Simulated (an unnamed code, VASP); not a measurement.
# Be3CdSe4: VASP beside the unnamed code

```xyz
8
Lattice="3.7973 -0.0001 -0.0027 -0.0001 3.7977 0.0053 -0.0076 0.0143 11.1104" Properties=species:S:1:pos:R:3 pbc="T T T"
Be    1.8958    1.9044    3.0451
Be    1.8953    1.9091    8.0683
Be   -0.0036    0.0062    5.5550
Cd   -0.0057    0.0192   11.1103
Se    1.8948    0.0049    4.3009
Se   -0.0050    1.9032    6.8115
Se    1.8933    0.0091    9.2852
Se    3.7924    1.9036    1.8227
```

Change from the starting cell: cell x1, atoms moved at random (sigma 0.05 Å) and cell strained at random (1.5 %), then relaxed without symmetry.

Alike in both runs: functional PBE; k mesh 4 × 4 × 2; occupations gaussian, width 0.1 eV; no spin polarisation.

The unnamed code relaxed the structure, and its values are those at the end. VASP's run is a single point on that final structure, the one shown.

|  | VASP | unnamed code |
| --- | --- | --- |
| version | VASP 6.6.1 | unnamed code |
| potentials or method | VASP PAW PBE potentials, release 64 (Be, Cd, Se) | scalar-relativistic, plane waves, PAW |
| plane-wave cutoff (eV) | 520 | 420 |
| valence electrons in the cell | 42 | 90 |

```csv
,VASP,unnamed code,unnamed code less VASP
gap on the k mesh at the Fermi level (eV),2.18,2.17,-0.007
least direct gap on the mesh (eV),2.18,2.17,-0.007
pressure (GPa),0.2,0.0,-0.23
rms of the force components (eV/Å),0.015,0.010,-0.0051
```

VASP's potentials hold 42 valence electrons a cell and the unnamed code's 90, so a difference there can come from the potentials and not from the codes.

Cost of the runs:

|  | VASP | unnamed code |
| --- | --- | --- |
| wall time | not given | 43 s |
| run on | 1 core | 1 thread |
| processor | Intel Xeon Platinum 8259CL (Skylake/Cascade Lake) | Intel Xeon 6975P-C (Granite Rapids) |
| launch command | `mpirun -np 1 vasp_std > vasp.out` | `dft run input.yaml --threads 1 --pin off --max-ram 2560MiB --backend cpu --events-out ev --progress --plain --runs-dir out` |

Each time is that of a single run on a host shared with other jobs, which can slow it. The unnamed code's time covers its whole relaxation, of 5 steps. The unnamed code was a development build. These times show the scale of the cost.
